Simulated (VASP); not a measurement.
# WSe2 (P-6m2) in VASP: single point with HSE06

Aim: the single point of WSe2 with HSE06.

All numbers are computed with VASP 6.6.1; they aren't measurements. Logs are shortened: lines on timing, memory, paths and dates and some standing lists are left out, and cuts for length are marked.

## (1) The cell of the first run

The structure is hexagonal, space group P-6m2 (No. 187). The conventional cell has a = 3.162 Å, b = 3.162 Å, c = 6.889 Å, α = 90.00°, β = 90.00°, γ = 120.00°. W (site symmetry -6m2) has 6 Se at 2.50 Å and 6 W at 3.16 Å within 3.3 Å. Within 3.5 Å of Se (site symmetry 3m) lie 3 W at 2.50 Å and 8 Se at 3.16 to 3.47 Å.

## (2) Single point, HSE06 (strain -4.1%)

The input, POSCAR:

```
WSe2
1.0
    3.1616982637      0.0000000000      0.0000000000
   -1.5808491319      2.7381110155      0.0000000000
    0.0000000000      0.0000000000      6.8890030931
W Se
1 2
Direct
    0.0000000000      0.0000000000      0.0000000000
    0.3333333333      0.6666666667      0.2479687316
    0.3333333333      0.6666666667      0.7520312684
```

The input, INCAR.step1:

```
PREC = Accurate
ENCUT = 520
EDIFF = 1E-5
ISMEAR = 0
SIGMA = 0.01
LREAL = False
LASPH = True
NELM = 100
ALGO = Normal
ISIF = 2
LWAVE = True
NBANDS = 20
GGA = PE
KPAR = 4
```

The input, INCAR.step2:

```
PREC = Accurate
ENCUT = 520
EDIFF = 1E-6
ISMEAR = 0
SIGMA = 0.01
LREAL = False
LASPH = True
NELM = 100
ALGO = Normal
ISIF = 2
LWAVE = False
LCHARG = True
GGA = PE
LHFCALC = True
HFSCREEN = 0.2079
PRECFOCK = Normal
LVHAR = True
NBANDS = 20
ISTART = 1
KPAR = 4
```

The input, KPOINTS:

```
regular mesh
0
Gamma
  6 6 4
```

Potentials or basis: VASP PAW PBE potentials, release 64 (W_sv, Se).

Started as:

```bash
$ cat potpaw_PBE.64/W_sv/POTCAR potpaw_PBE.64/Se/POTCAR > POTCAR
$ cp INCAR.step1 INCAR
$ mpirun -np 4 vasp_std > vasp.out
$ cp INCAR.step2 INCAR
$ mpirun -np 4 vasp_std > vasp.out
```

OUTCAR:

```text
PREC = Accurate
   ENCUT = 520
   EDIFF = 1E-6
   ISMEAR = 0
   LREAL = False
   LASPH = True
   NELM = 100
   ISIF = 2
   GGA = PE
   LHFCALC = True
   HFSCREEN = 0.2079
   PRECFOCK = Normal
   ISTART = 1

 ion  position               nearest neighbor table
   1  0.000  0.000  0.000-   2 2.50   3 2.50   2 2.50   3 2.50   2 2.50   3 2.50
   2  0.333  0.667  0.248-   1 2.50   1 2.50   1 2.50
   3  0.333  0.667  0.752-   1 2.50   1 2.50   1 2.50

  LATTYP: Found a hexagonal cell.
 ALAT       =     3.1616982637
 C/A-ratio  =     2.1788932778

  Lattice vectors:

 A1 = (   3.1616982637,   0.0000000000,   0.0000000000)
 A2 = (  -1.5808491319,   2.7381110155,   0.0000000000)
 A3 = (   0.0000000000,   0.0000000000,   6.8890030931)

Analysis of symmetry for initial positions (statically):
=====================================================================
 Subroutine PRICEL returns:
 Original cell was already a primitive cell.

 Routine SETGRP: Setting up the symmetry group for a
 hexagonal supercell.

 Subroutine GETGRP returns: Found 12 space group operations
 (whereof 12 operations were pure point group operations)
 out of a pool of 24 trial point group operations.

The static configuration has the point symmetry D_3h.

Analysis of symmetry for dynamics (positions and initial velocities):
=====================================================================
 Subroutine PRICEL returns:
 Original cell was already a primitive cell.

 Routine SETGRP: Setting up the symmetry group for a
 hexagonal supercell.

 Subroutine GETGRP returns: Found 12 space group operations
 (whereof 12 operations were pure point group operations)
 out of a pool of 24 trial point group operations.

The dynamic configuration has the point symmetry D_3h.

 Subroutine INISYM returns: Found 12 space group operations
 (whereof 12 operations are pure point group operations),
 and found     1 'primitive' translations

----------------------------------------------------------------------------------------

                                     Primitive cell

  volume of cell :      59.6387

  direct lattice vectors                    reciprocal lattice vectors
     3.161698264  0.000000000  0.000000000     0.316285716  0.182607643  0.000000000
    -1.580849132  2.738111015  0.000000000     0.000000000  0.365215287  0.000000000
     0.000000000  0.000000000  6.889003093     0.000000000  0.000000000  0.145158884

  length of vectors
     3.161698264  3.161698264  6.889003093     0.365215287  0.365215287  0.145158884

  position of ions in fractional coordinates (direct lattice)
     0.000000000  0.000000000  0.000000000
     0.333333333  0.666666667  0.247968732
     0.333333333  0.666666667  0.752031268

  ion indices of the primitive-cell ions
   primitive index   ion index
                 1           1
                 2           2
                 3           3

----------------------------------------------------------------------------------------

 KPOINTS: regular mesh

Automatic generation of k-mesh.
 Grid dimensions read from file:
 generate k-points for:    6    6    4

 Generating k-lattice:

  Cartesian coordinates                     Fractional coordinates (reciprocal lattice)
     0.052714286  0.030434607  0.000000000     0.166666667  0.000000000  0.000000000
     0.000000000  0.060869214  0.000000000     0.000000000  0.166666667  0.000000000
     0.000000000  0.000000000  0.036289721     0.000000000  0.000000000  0.250000000

  Length of vectors
     0.060869214  0.060869214  0.036289721

  Shift w.r.t. Gamma in fractional coordinates (k-lattice)
     0.000000000  0.000000000  0.000000000

 Subroutine IBZKPT returns following result:
 ===========================================

 Found     21 irreducible k-points:

 Following reciprocal coordinates:
            Coordinates               Weight
  0.000000  0.000000  0.000000      1.000000
  0.166667 -0.000000  0.000000      6.000000
  0.333333 -0.000000  0.000000      6.000000
  0.500000  0.000000  0.000000      3.000000
  0.166667  0.166667  0.000000      6.000000
  0.333333  0.166667  0.000000     12.000000
[... 13 lines left out ...]
  0.333333  0.166667  0.500000     12.000000
  0.333333  0.333333  0.500000      2.000000
   k-points           NKPTS =     21   k-points in BZ     NKDIM =    144   number of bands    NBANDS=     20
   number of dos      NEDOS =    301   number of ions     NIONS =      3
   total plane-waves  NPLWV =  31104
   dimension x,y,z NGX =    24 NGY =   24 NGZ =   54
   dimension x,y,z NGXF=    48 NGYF=   48 NGZF=  108
   ions per type =               1   2
   NGX,Y,Z   is equivalent  to a cutoff of  12.62, 12.62, 13.03 a.u.
   NGXF,Y,Z  is equivalent  to a cutoff of  25.24, 25.24, 26.06 a.u.
 SYSTEM =  unknown system
   PREC   = accura    normal or accurate (medium, high low for compatibility)
   ISTART =      1    job   : 0-new  1-cont  2-samecut
   ICHARG =      0    charge: 1-file 2-atom 10-const
   ISPIN  =      1    spin polarized calculation?
   LNONCOLLINEAR =      F non collinear calculations
   LSORBIT =      F    spin-orbit coupling
   LASPH  =      T    aspherical Exc in radial PAW
   ENCUT  =  520.0 eV  38.22 Ry    6.18 a.u.   5.88  5.88 12.81*2*pi/ulx,y,z
   NELM   =    100;   NELMIN=  2; NELMDL=  0     # of ELM steps
   EDIFF  = 0.1E-05   stopping-criterion for ELM
   LREAL  =      F    real-space projection
   EDIFFG = 0.1E-04   stopping-criterion for IOM
   NSW    =      0    number of steps for IOM
   IBRION =     -1    ionic relax: 0-MD 1-quasi-New 2-CG
   NFREE  =      0    steps in history (QN), initial steepest desc. (CG)
   ISIF   =      2    stress and relaxation
   ISYM   =      3    0-nonsym 1-usesym 2-fastsym
   POTIM  = 0.5000    time-step for ionic-motion
   TEBEG  =    0.0;   TEEND  =   0.0 temperature during run
   PSTRESS=    0.0 pullay stress
   NELECT =      26.0000    total number of electrons
   NUPDOWN=      -1.0000    fix difference up-down
   EMIN   =  10.00;   EMAX   =-10.00  energy-range for DOS
   EFERMI =   0.00;   METHOD = LEGACY
   ISMEAR =     0;   SIGMA  =   0.01  broadening in eV -4-tet -1-fermi 0-gaus
   EFERMI_NEDOS =   21; number of points for ismear=-14 and -15
   IALGO  =     38    algorithm
   IMIX   =      1    mixing-type and parameters
     AMIX     =   0.40;   BMIX     =  1.00
     AMIX_MAG =   1.60;   BMIX_MAG =  1.00
  volume/ion in A,a.u.               =      19.88       134.15
  Fermi-wavevector in a.u.,A,eV,Ry     =   1.241338  2.345788 20.965485  1.540920
  Thomas-Fermi vector in A             =   2.375740
   LORBIT       =      0    0 simple, 1 ext, 2 COOP (PROOUT), +10 PAW based schemes
   GGA     = PE    functional components
   LHFCALC =     T    Hartree Fock is set to
   PRECFOCK=normal    Normal, Fast or Accurate (Low or Medium for compatibility)
   ENCUT4O =  -1.0   cutoff for four orbital integrals eV
   NKREDX  =     1    reduce k-point grid by
   NKREDY  =     1    reduce k-point grid by
   NKREDZ  =     1    reduce k-point grid by
   AEXX    =    0.2500 exact exchange contribution
   HFSCREEN=    0.2079 screening length (either q_TF or 0.3 A-1)
   HFSCREENC=   0.2079 screening length for correlation (either q_TF or 0.3 A-1)
   ENCUTFOCK=  -1.0 apply spherical cutoff to Coloumb kernel
   IVDW    =     0    specifies the selected vdW correction
   LEPSILON=     F    determine dielectric tensor
   LRPA    =     F    only Hartree local field effects (RPA)
 non-spin polarized calculation
 Gauss-broadening in eV      SIGMA  =   0.01
  energy-cutoff  :      520.00
  volume of cell :       59.64
 maximum number of plane-waves:      1624
 NGX is ok and might be reduce to    24

 number of electron      25.9999997 magnetization

 Free energy of the ion-electron system (eV)
  ---------------------------------------------------
  ext. energy  EPLUGINS =         0.00000000
  ---------------------------------------------------
  free energy    TOTEN  =       -25.54768728 eV

  energy without entropy =      -25.54768728  energy(sigma->0) =      -25.54768728

 E-fermi :   6.1247     XC(G=0):  -8.8349

 val. band max:        5.8627853416   @ k =   0.3333   0.3333   0.5000
 cond. band min:       7.4152855333   @ k =   0.1667   0.1667   0.0000
 fundamental gap:      1.5525001917
 Fermi energy:         6.1247413208

 k-point     1 :       0.0000    0.0000    0.0000
  band No.  band energies     occupation
      1     -72.0705      2.00000
      2     -34.9728      2.00000
      3     -34.6516      2.00000
      4     -34.6516      2.00000
      5     -11.1195      2.00000
      6      -9.4922      2.00000
[... 12 lines left out ...]
     19      14.5342      0.00000
     20      16.0463      0.00000

 k-point     2 :       0.1667   -0.0000    0.0000
  band No.  band energies     occupation
      1     -72.0645      2.00000
      2     -34.9519      2.00000
      3     -34.7635      2.00000
      4     -34.6775      2.00000
      5     -10.5947      2.00000
      6      -9.2186      2.00000
[... 12 lines left out ...]
     19      15.6929      0.00000
     20      16.3248      0.00000

 k-point     3 :       0.3333   -0.0000    0.0000
  band No.  band energies     occupation
      1     -72.0526      2.00000
      2     -34.9816      2.00000
      3     -34.9093      2.00000
      4     -34.7290      2.00000
      5      -9.2964      2.00000
      6      -8.5584      2.00000
[... 12 lines left out ...]
     19      14.1272      0.00000
     20      14.8892      0.00000

 k-point     4 :       0.5000    0.0000    0.0000
  band No.  band energies     occupation
      1     -72.0466      2.00000
      2     -35.0880      2.00000
      3     -34.8877      2.00000
      4     -34.7545      2.00000
      5      -8.3934      2.00000
      6      -8.1389      2.00000
[... 360 lines left out ...]
 k-point    20 :       0.3333    0.1667    0.5000
  band No.  band energies     occupation
      1     -72.0466      2.00000
      2     -35.0328      2.00000
      3     -34.8880      2.00000
      4     -34.8116      2.00000
      5      -8.3173      2.00000
      6      -8.2764      2.00000
[... 12 lines left out ...]
     19      14.3718      0.00000
     20      15.9854      0.00000

 k-point    21 :       0.3333    0.3333    0.5000
  band No.  band energies     occupation
      1     -72.0436      2.00000
      2     -34.9660      2.00000
      3     -34.9458      2.00000
      4     -34.8775      2.00000
      5      -8.0444      2.00000
      6      -7.7967      2.00000
[... 12 lines left out ...]
     19      14.2690      0.00000
     20      14.4340      0.00000

------------------------ aborting loop because EDIFF is reached ----------------------------------------

  FORCE on cell =-STRESS in cart. coord.  units (eV):
  Direction    XX          YY          ZZ          XY          YZ          ZX
  --------------------------------------------------------------------------------------
  -------------------------------------------------------------------------------------
  Total        3.9272754      3.9272754      1.1825850     -0.0000000     -0.0000000      0.0000000
  in kB      105.5052539    105.5052539     31.7698442     -0.0000000     -0.0000000      0.0000000
  external PRESSURE =      80.9267840 kB  Pullay stress =       0.0000000 kB

 VOLUME and BASIS-vectors are now :
 -----------------------------------------------------------------------------
  energy-cutoff  :      520.00
  volume of cell :       59.64
      direct lattice vectors                 reciprocal lattice vectors
     3.161698264  0.000000000  0.000000000     0.316285716  0.182607643  0.000000000
    -1.580849132  2.738111015  0.000000000     0.000000000  0.365215287  0.000000000
     0.000000000  0.000000000  6.889003093     0.000000000  0.000000000  0.145158884

 POSITION                                       TOTAL-FORCE (eV/Angst)
 -----------------------------------------------------------------------------------
      0.00000      0.00000      0.00000        -0.000000      0.000000      0.000000
     -0.00000      1.82541      1.70826         0.000000     -0.000000     -0.289676
     -0.00000      1.82541      5.18075        -0.000000      0.000000      0.289676
 -----------------------------------------------------------------------------------
    total drift:                               -0.000004      0.000004     -0.000001

  FREE ENERGIE OF THE ION-ELECTRON SYSTEM (eV)
  ---------------------------------------------------
  free  energy   TOTEN  =       -25.5476872765 eV

  energy  without entropy=      -25.5476872765  energy(sigma->0) =      -25.54768728
```

Run time: 30 min. Hardware: 4 MPI ranks of Intel Xeon Platinum 8259CL at 2.50GHz (Skylake/Cascade Lake), shared host; peak memory 0.3 GiB.

What came out:

```
Free energy            : -25.5477 eV
Pressure               : 8.1 GPa
Largest force          : 0.290 eV/Å
Band gap on the k mesh : 1.55 eV (least direct gap 2.65 eV)
```

Forces on the atoms (eV/Å):
```
W    0.000  0.000  0.000
Se   0.000  0.000 -0.290
Se   0.000  0.000  0.290
```

Levels at points of the mesh, in eV from the valence-band top:
```tsv
k point	band 10	band 11	band 12	band 13	band 14	band 15	band 16	band 17
(0.00, 0.00, 0.00)	-1.95	-1.52	-1.03	-1.03	4.02	4.02	4.07	4.07
(0.50, 0.00, 0.00)	-3.33	-2.33	-1.72	-0.86	3.11	3.62	5.14	5.43
(0.00, 0.00, 0.50)	-2.51	-1.07	-1.07	-0.26	3.94	3.94	4.20	4.20
(0.50, 0.00, 0.50)	-3.60	-3.38	-1.09	-0.72	3.64	3.92	3.95	5.27
```

Caveat: the cell differs from its parent crystal (strain -4.1%); the stress differs along the axes, from 3 to 11 GPa; the PAW data sets were made with another functional, which shifts forces and pressure a little; spin-orbit coupling is left out, which moves the levels of the heavy elements; this functional lacks dispersion, which binds layers or chains, so the pressure and a relaxed spacing across them are unreliable. A k mesh can miss the band edges.
